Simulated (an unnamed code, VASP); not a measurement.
**Two plane-wave programs on KBr**

```
K Br
1.0
     0.00000    3.45713    3.29250
     3.45713    0.00000    3.29250
     3.45713    3.45713    0.00000
K Br
1 1
Cartesian
  0.0000 0.0000 0.0000
  3.4571 3.4571 3.2925
```

Change from the starting cell: strain +0.0500 x Voigt [1, 1, 0, 0, 0, 0], atoms carried along.

Alike in both runs: task single point; functional PBE; k mesh 6 × 6 × 6; occupations gaussian, width 0.05 eV; no spin polarisation.

|  | VASP | unnamed code |
| --- | --- | --- |
| version | VASP 6.6.1 | unnamed code |
| potentials or method | VASP PAW PBE potentials, release 64 (K_sv, Br) | scalar-relativistic, plane waves, PAW |
| plane-wave cutoff (eV) | 520 | 420 |
| valence electrons in the cell | 16 | 16 |

The unnamed code gave:

- gap on the k mesh at the Fermi level (eV): 4.20
- least direct gap on the mesh (eV): 4.20
- pressure (GPa): -0.4
- traceless stress, the component that is largest in VASP (GPa): 0.72

Q: Estimate VASP's values.

A: gap on the k mesh at the Fermi level (eV): 4.20; least direct gap on the mesh (eV): 4.20; pressure (GPa): -0.4; traceless stress, the component that is largest in VASP (GPa): 0.73.

Run times:

- unnamed code: 2.2 s of wall time on 1 thread (processor not recorded), started by `dft run input.yaml --threads 1 --pin off --max-ram 1228MiB --backend cpu --events-out ev --progress --plain --runs-dir out`.

Each time is that of a single run on a shared host, so it is rough. A run may also have computed things that aren't shown. The unnamed code was a development build.
